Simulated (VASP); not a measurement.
# H in VASP: notebook

The runs below take H through electric field gradients, with PBE.

Program: VASP 6.6.1. These are calculated values, not measurements. Logs are shortened: lines on timing, memory, paths and dates and some standing lists are left out, and cuts for length are marked.

### 1 The cell of the first run

It takes space group P2_1/m (No. 11, monoclinic). Conventional cell: a = 1.932 Å, b = 1.905 Å, c = 1.932 Å, α = 90.00°, β = 120.00°, γ = 90.00°. H (site symmetry m) has 14 H at 1.44 to 1.93 Å within 2.0 Å.

### 2 Electric field gradients, PBE (atom 1 (H) moved by [0.035355, 0.035355, 0.0] A)

Contents of INCAR:

```
PREC = Accurate
ENCUT = 1000
EDIFF = 1E-8
ISMEAR = -1
SIGMA = 0.05
LREAL = F
LASPH = T
NELM = 120
ALGO = Normal
ISIF = 2
LWAVE = F
LCHARG = F
GGA = PE
LEFG = T
NBANDS = 8
GGA_COMPAT = F
```

Contents of KPOINTS:

```
Automatic mesh
0
Gamma
  17 17 9
```

Contents of POSCAR:

```
H
1.0
    1.9322960424      0.0000000000      0.0000000000
   -0.9661480212      1.6734174604      0.0000000000
    0.0000000000      0.0000000000      1.9047121369
H
2
Direct
    0.3621939311      0.6877940905      0.2500000000
    0.6666666667      0.3333333333      0.7500000000
```

Potentials or basis: VASP PAW PBE potentials, release 64 (H_h).

Launch:

```bash
$ cat potpaw_PBE.64/H_h/POTCAR > POTCAR
$ mpirun -np 1 vasp_std > vasp.out
```

OUTCAR:

```text
PREC = Accurate
   ENCUT = 1000
   EDIFF = 1E-8
   ISMEAR = -1
   LREAL = F
   LASPH = T
   NELM = 120
   ISIF = 2
   GGA = PE

 ion  position               nearest neighbor table
   1  0.362  0.688  0.250-
   2  0.667  0.333  0.750-

  LATTYP: Found a hexagonal cell.
 ALAT       =     1.9322960424
 C/A-ratio  =     0.9857248036

  Lattice vectors:

 A1 = (   1.9322960424,   0.0000000000,   0.0000000000)
 A2 = (  -0.9661480212,   1.6734174604,   0.0000000000)
 A3 = (   0.0000000000,   0.0000000000,   1.9047121369)

Analysis of symmetry for initial positions (statically):
=====================================================================
 Subroutine PRICEL returns:
 Original cell was already a primitive cell.

 Routine SETGRP: Setting up the symmetry group for a
 hexagonal supercell.

 Subroutine GETGRP returns: Found  4 space group operations
 (whereof  1 operations were pure point group operations)
 out of a pool of 24 trial point group operations.

The static configuration has the point symmetry C_1 .
 The point group associated with its full space group is C_2h.

Analysis of symmetry for dynamics (positions and initial velocities):
=====================================================================
 Subroutine PRICEL returns:
 Original cell was already a primitive cell.

 Routine SETGRP: Setting up the symmetry group for a
 hexagonal supercell.

 Subroutine GETGRP returns: Found  4 space group operations
 (whereof  1 operations were pure point group operations)
 out of a pool of 24 trial point group operations.

The dynamic configuration has the point symmetry C_1 .
 The point group associated with its full space group is C_2h.

 Subroutine INISYM returns: Found  4 space group operations
 (whereof  1 operations are pure point group operations),
 and found     1 'primitive' translations

----------------------------------------------------------------------------------------

                                     Primitive cell

  volume of cell :       6.1590

  direct lattice vectors                    reciprocal lattice vectors
     1.932296042  0.000000000  0.000000000     0.517519044  0.298789759  0.000000000
    -0.966148021  1.673417460  0.000000000     0.000000000  0.597579518  0.000000000
     0.000000000  0.000000000  1.904712137     0.000000000  0.000000000  0.525013718

  length of vectors
     1.932296042  1.932296042  1.904712137     0.597579518  0.597579518  0.525013718

  position of ions in fractional coordinates (direct lattice)
     0.362193931  0.687794090  0.250000000
     0.666666667  0.333333333  0.750000000

  ion indices of the primitive-cell ions
   primitive index   ion index
                 1           1
                 2           2

----------------------------------------------------------------------------------------

 KPOINTS: Automatic mesh

Automatic generation of k-mesh.
 Grid dimensions read from file:
 generate k-points for:   17   17    9

 Generating k-lattice:

  Cartesian coordinates                     Fractional coordinates (reciprocal lattice)
     0.030442297  0.017575868  0.000000000     0.058823529  0.000000000  0.000000000
     0.000000000  0.035151736  0.000000000     0.000000000  0.058823529  0.000000000
     0.000000000  0.000000000  0.058334858     0.000000000  0.000000000  0.111111111

  Length of vectors
     0.035151736  0.035151736  0.058334858

  Shift w.r.t. Gamma in fractional coordinates (k-lattice)
     0.000000000  0.000000000  0.000000000

 Subroutine IBZKPT returns following result:
 ===========================================

 Found    725 irreducible k-points:

 Following reciprocal coordinates:
            Coordinates               Weight
  0.000000  0.000000  0.000000      1.000000
  0.058824  0.000000  0.000000      2.000000
  0.000000  0.058824  0.000000      2.000000
 -0.058824  0.058824  0.000000      2.000000
  0.117647  0.000000  0.000000      2.000000
  0.000000  0.117647  0.000000      2.000000
[... 16 lines left out ...]
  0.470588  0.000000  0.000000      2.000000
  0.000000  0.470588  0.000000      2.000000
 [... further k-points ...]
   k-points           NKPTS =    725   k-points in BZ     NKDIM =    725   number of bands    NBANDS=      8
   number of dos      NEDOS =    301   number of ions     NIONS =      2
   total plane-waves  NPLWV =   8000
   dimension x,y,z NGX =    20 NGY =   20 NGZ =   20
   dimension x,y,z NGXF=    40 NGYF=   40 NGZF=   40
   ions per type =               2
   NGX,Y,Z   is equivalent  to a cutoff of  17.21, 17.21, 17.46 a.u.
   NGXF,Y,Z  is equivalent  to a cutoff of  34.41, 34.41, 34.91 a.u.
 SYSTEM =  unknown system
   PREC   = accura    normal or accurate (medium, high low for compatibility)
   ISTART =      0    job   : 0-new  1-cont  2-samecut
   ICHARG =      2    charge: 1-file 2-atom 10-const
   ISPIN  =      1    spin polarized calculation?
   LNONCOLLINEAR =      F non collinear calculations
   LSORBIT =      F    spin-orbit coupling
   LASPH  =      T    aspherical Exc in radial PAW
   ENCUT  = 1000.0 eV  73.50 Ry    8.57 a.u.   4.98  4.98  4.91*2*pi/ulx,y,z
   NELM   =    120;   NELMIN=  2; NELMDL= -5     # of ELM steps
   EDIFF  = 0.1E-07   stopping-criterion for ELM
   LREAL  =      F    real-space projection
   EDIFFG = 0.1E-06   stopping-criterion for IOM
   NSW    =      0    number of steps for IOM
   IBRION =     -1    ionic relax: 0-MD 1-quasi-New 2-CG
   NFREE  =      0    steps in history (QN), initial steepest desc. (CG)
   ISIF   =      2    stress and relaxation
   ISYM   =      2    0-nonsym 1-usesym 2-fastsym
   POTIM  = 0.5000    time-step for ionic-motion
   TEBEG  =    0.0;   TEEND  =   0.0 temperature during run
   PSTRESS=    0.0 pullay stress
   NELECT =       2.0000    total number of electrons
   NUPDOWN=      -1.0000    fix difference up-down
   EMIN   =  10.00;   EMAX   =-10.00  energy-range for DOS
   EFERMI =   0.00;   METHOD = LEGACY
   ISMEAR =    -1;   SIGMA  =   0.05  broadening in eV -4-tet -1-fermi 0-gaus
   EFERMI_NEDOS =   21; number of points for ismear=-14 and -15
   IALGO  =     38    algorithm
   IMIX   =      4    mixing-type and parameters
     AMIX     =   0.40;   BMIX     =  1.00
     AMIX_MAG =   1.60;   BMIX_MAG =  1.00
  volume/ion in A,a.u.               =       3.08        20.78
  Fermi-wavevector in a.u.,A,eV,Ry     =   1.125250  2.126414 17.227531  1.266188
  Thomas-Fermi vector in A             =   2.261926
   LORBIT       =      0    0 simple, 1 ext, 2 COOP (PROOUT), +10 PAW based schemes
   GGA     = PE    functional components
   LHFCALC =     F    Hartree Fock is set to
   AEXX    =    0.0000 exact exchange contribution
   IVDW    =     0    specifies the selected vdW correction
   LEPSILON=     F    determine dielectric tensor
   LRPA    =     F    only Hartree local field effects (RPA)
 non-spin polarized calculation
  energy-cutoff  :     1000.00
  volume of cell :        6.16
 maximum number of plane-waves:       453
   NGX =  9   NGY =  9   NGZ =  9

 number of electron       2.0000000 magnetization

 Free energy of the ion-electron system (eV)
  ---------------------------------------------------
  ext. energy  EPLUGINS =         0.00000000
  ---------------------------------------------------
  free energy    TOTEN  =        -4.54780456 eV

  energy without entropy =       -4.54609994  energy(sigma->0) =       -4.54695225

 E-fermi :   2.7465     XC(G=0): -10.8791

 val. band max:        2.7312659463   @ k =   0.3529   0.1176   0.4444
 cond. band min:       2.7607989565   @ k =  -0.4118  -0.2353  -0.3333
 fundamental gap:      0.0295330102
 Fermi energy:         2.7464877431

 k-point     1 :       0.0000    0.0000    0.0000
  band No.  band energies     occupation
      1     -13.4721      2.00000
      2      19.4300      0.00000
      3      30.8216      0.00000
      4      38.8339      0.00000
      5      41.0097      0.00000
      6      41.5121      0.00000
      7      42.1628      0.00000
      8      44.4647      0.00000
[... 243 lines left out ...]
 k-point    24 :       0.0000    0.4706    0.0000
  band No.  band energies     occupation
      1      -2.8782      2.00000
      2       1.8281      2.00000
      3      23.6133      0.00000
      4      29.7961      0.00000
      5      39.7974      0.00000
      6      42.2682      0.00000
      7      42.5080      0.00000
      8      46.2456      0.00000

 [... further k-points ...]

------------------------ aborting loop because EDIFF is reached ----------------------------------------

  FORCE on cell =-STRESS in cart. coord.  units (eV):
  Direction    XX          YY          ZZ          XY          YZ          ZX
  --------------------------------------------------------------------------------------
  -------------------------------------------------------------------------------------
  Total        0.0587765     -0.0461181     -0.0222820      0.0591324      0.0000000      0.0000000
  in kB       15.2899699    -11.9970489     -5.7963825     15.3825766      0.0000000      0.0000000
  external PRESSURE =      -0.8344872 kB  Pullay stress =       0.0000000 kB

 VOLUME and BASIS-vectors are now :
 -----------------------------------------------------------------------------
  energy-cutoff  :     1000.00
  volume of cell :        6.16
      direct lattice vectors                 reciprocal lattice vectors
     1.932296042  0.000000000  0.000000000     0.517519044  0.298789759  0.000000000
    -0.966148021  1.673417460  0.000000000     0.000000000  0.597579518  0.000000000
     0.000000000  0.000000000  1.904712137     0.000000000  0.000000000  0.525013718

 POSITION                                       TOTAL-FORCE (eV/Angst)
 -----------------------------------------------------------------------------------
      0.03536      1.15097      0.47618         0.181784      0.207227      0.000000
      0.96615      0.55781      1.42853        -0.181784     -0.207227     -0.000000
 -----------------------------------------------------------------------------------
    total drift:                                0.000000     -0.000000      0.000000

  FREE ENERGIE OF THE ION-ELECTRON SYSTEM (eV)
  ---------------------------------------------------
  free  energy   TOTEN  =        -4.5478045595 eV

  energy  without entropy=       -4.5460999445  energy(sigma->0) =       -4.54695225

 Electric field gradients (V/A^2)
---------------------------------------------------------------------
 ion       V_xx      V_yy      V_zz      V_xy      V_xz      V_yz
---------------------------------------------------------------------
   1       0.119    -0.033    -0.086     0.079     0.000     0.000
   2       0.119    -0.033    -0.086     0.079    -0.000    -0.000
---------------------------------------------------------------------

 Electric field gradients after diagonalization (V/A^2)
 (convention: |V_zz| > |V_xx| > |V_yy|)
----------------------------------------------------------------------
 ion       V_xx      V_yy      V_zz     asymmetry (V_yy - V_xx)/ V_zz
----------------------------------------------------------------------
   1      -0.086    -0.067     0.153       0.127
   2      -0.086    -0.067     0.153       0.127
----------------------------------------------------------------------

           NMR quadrupolar parameters

 Cq : quadrupolar parameter    Cq=e*Q*V_zz/h
 eta: asymmetry parameters     (V_yy - V_xx)/ V_zz
 Q  : nuclear electric quadrupole moment in mb (millibarn)
----------------------------------------------------------------------
 ion       Cq(MHz)       eta       Q (mb)
----------------------------------------------------------------------
   1       0.000       0.127       1.000
   2       0.000       0.127       1.000
----------------------------------------------------------------------
```

Run time: 65 s. Hardware: 1 thread of AMD EPYC 7R43 (Zen 3), shared host; peak memory 0.14 GiB.

Results:

```
Free energy                             : -4.5478 eV
Pressure                                : -0.1 GPa
Largest force                           : 0.276 eV/Å
Band gap on the k mesh                  : zero (bands 1 and 2 overlap by 7.91 eV)
Largest electric field gradient by atom : H +0.15 V/Å²
```

Forces in eV/Å, atoms in the order of the input:
```
H    0.182  0.207  0.000
H   -0.182 -0.207  0.000
```

Stress tensor (GPa, compression positive):
```
 1.53  1.54  0.00
 1.54 -1.20  0.00
 0.00  0.00 -0.58
```

Levels at points of the mesh, in eV from the Fermi level:
```
           k point  band 1  band 2  band 3  band 4  band 5  band 6
(0.00, 0.00, 0.00)  -16.22   16.68   28.08   36.09   38.26   38.77
```

Caveat: the k points lie up to 0.37 Å⁻¹ apart, too coarse for converged energies and pressures of a metal; the cell differs from its parent crystal (atom 1 (H) moved by [0.035355, 0.035355, 0.0] A); the nearest neighbours stand farther apart than a usual bond; without QUAD_EFG the Cq values of the log hold for a quadrupole moment of 1 mb, not for the nuclei.

### 3 Electric field gradients, PBE (equal xy, yz and zx shear strains of +3 %)

Contents of INCAR:

```
ALGO = Normal ; EDIFF = 1E-8
ENCUT = 1000 ; GGA = PE
GGA_COMPAT = False ; ISIF = 2
ISMEAR = -1 ; LASPH = True
LCHARG = False ; LEFG = True
LREAL = False ; LWAVE = False
NBANDS = 8 ; NELM = 120
PREC = Accurate ; SIGMA = 0.05
```

Contents of KPOINTS:

```
k-points
0
Gamma
  17 17 9
```

Contents of POSCAR:

```
H
1.0
    1.9322960424      0.0289844406      0.0289844406
   -0.9410467593      1.6589252401      0.0106090416
    0.0285706820      0.0285706820      1.9047121369
H
2
Direct
    0.3333333333      0.6666666667      0.2500000000
    0.6666666667      0.3333333333      0.7500000000
```

Potentials or basis: VASP PAW PBE potentials, release 64 (H_h).

Launch:

```bash
$ cat potpaw_PBE.64/H_h/POTCAR > POTCAR
$ mpirun -np 1 vasp_std > vasp.out
```

OUTCAR:

```text
EDIFF = 1E-8
   ENCUT = 1000
   GGA = PE
   ISIF = 2
   ISMEAR = -1
   LASPH = True
   LREAL = False
   NELM = 120
   PREC = Accurate

 ion  position               nearest neighbor table
   1  0.333  0.667  0.250-
   2  0.667  0.333  0.750-

  LATTYP: Found a triclinic cell.
 ALAT       =     3.3475878740
 B/A-ratio  =     0.5697473580
 C/A-ratio  =     0.5691084807
 COS(alpha) =     0.0112057054
 COS(beta)  =     0.0302114048
 COS(gamma) =     0.8622746762

  Lattice vectors:

 A1 = (   0.0502025238,   3.3468349208,   0.0502025238)
[... 477 lines left out ...]
  free  energy   TOTEN  =        -4.5439645021 eV

  energy  without entropy=       -4.5421434932  energy(sigma->0) =       -4.54305400

 Electric field gradients (V/A^2)
---------------------------------------------------------------------
 ion       V_xx      V_yy      V_zz      V_xy      V_xz      V_yz
---------------------------------------------------------------------
   1       0.028     0.033    -0.061    -0.026    -0.095    -0.100
   2       0.028     0.033    -0.061    -0.026    -0.095    -0.100
---------------------------------------------------------------------

 Electric field gradients after diagonalization (V/A^2)
 (convention: |V_zz| > |V_xx| > |V_yy|)
----------------------------------------------------------------------
 ion       V_xx      V_yy      V_zz     asymmetry (V_yy - V_xx)/ V_zz
----------------------------------------------------------------------
   1       0.114     0.056    -0.170       0.341
   2       0.114     0.056    -0.170       0.341
----------------------------------------------------------------------

           NMR quadrupolar parameters

 Cq : quadrupolar parameter    Cq=e*Q*V_zz/h
 eta: asymmetry parameters     (V_yy - V_xx)/ V_zz
 Q  : nuclear electric quadrupole moment in mb (millibarn)
----------------------------------------------------------------------
 ion       Cq(MHz)       eta       Q (mb)
----------------------------------------------------------------------
   1      -0.000       0.341       1.000
   2      -0.000       0.341       1.000
----------------------------------------------------------------------
```

Wall time 2.6 min (1 thread of AMD EPYC 7R43 (Zen 3), shared host); peak memory 0.19 GiB.

Results:

```
Free energy                             : -4.5440 eV
Pressure                                : 0.0 GPa
Largest force                           : 0.038 eV/Å
Band gap on the k mesh                  : zero (bands 1 and 2 overlap by 8.00 eV)
Largest electric field gradient by atom : H -0.17 V/Å²
```

Forces in eV/Å, atoms in the order of the input:
```
H    0.036 -0.007 -0.010
H   -0.036  0.007  0.010
```

Levels at points of the mesh, in eV from the Fermi level:
| k point | band 1 | band 2 | band 3 | band 4 | band 5 |
| --- | --- | --- | --- | --- | --- |
| (0.00, 0.00, 0.00) | -16.22 | 16.70 | 28.12 | 36.03 | 37.58 |

Caveat: the k points lie up to 0.37 Å⁻¹ apart, too coarse for converged energies and pressures of a metal; the cell differs from its parent crystal (equal xy, yz and zx shear strains of +3 %); the nearest neighbours stand farther apart than a usual bond; without QUAD_EFG the Cq values of the log hold for a quadrupole moment of 1 mb, not for the nuclei.

The gap in the log of VASP goes by the Fermi energy; the results here count the filled bands.